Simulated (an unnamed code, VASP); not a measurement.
**YLuN2: VASP beside the unnamed code**

```
CELL_PARAMETERS angstrom
3.40904 0.00000 0.00000
0.00000 3.40904 0.00000
0.00000 0.00000 4.81884
ATOMIC_POSITIONS crystal
Y 0.00000 0.00000 0.00000
N 0.00000 0.00000 0.50000
N 0.50000 0.50000 0.00000
Lu 0.50000 0.50000 0.50000
```

Alike in both runs: task single point; functional HSE06; k mesh 6 × 6 × 4; occupations fermi-dirac, width 0.02 eV; no spin polarisation.

```csv
,VASP,unnamed code
version,VASP 6.6.1,unnamed code
potentials or method,"VASP PAW PBE potentials, release 64 (Y_sv, N, Lu)","plane waves, PAW"
plane-wave cutoff (eV),520,420
valence electrons in the cell,46,46
```

VASP gave:

| Quantity | Value |
| --- | --- |
| gap on the k mesh at the Fermi level (eV) | 1.01 |
| pressure (GPa) | 0.5 |

Problem. Which values does the unnamed code return?

Solution. gap on the k mesh at the Fermi level (eV): 1.01; pressure (GPa): 0.2.

The functional is the same, so the differences come from potentials, cutoffs and numerics. The unnamed code's warnings: stress exchange threshold loose, stress scf threshold loose.

Neither program's run includes spin-orbit coupling.

Run times:

|  | VASP | unnamed code |
| --- | --- | --- |
| wall time | not given | 207 s |
| run on | 4 cores (one MPI rank each) | 2 threads |
| processor | AMD EPYC 9R14 (Zen 4) | Arm Neoverse N1 |
| launch command | `mpirun -np 4 vasp_std > vasp.out` | `dft run input.yaml --threads 2 --pin off --max-ram 2211MiB --backend cpu --events-out ev --progress --plain --runs-dir out` |

Each run was timed once on a shared host, so it is rough. A time includes anything else that the run computed. The unnamed code was a development build.
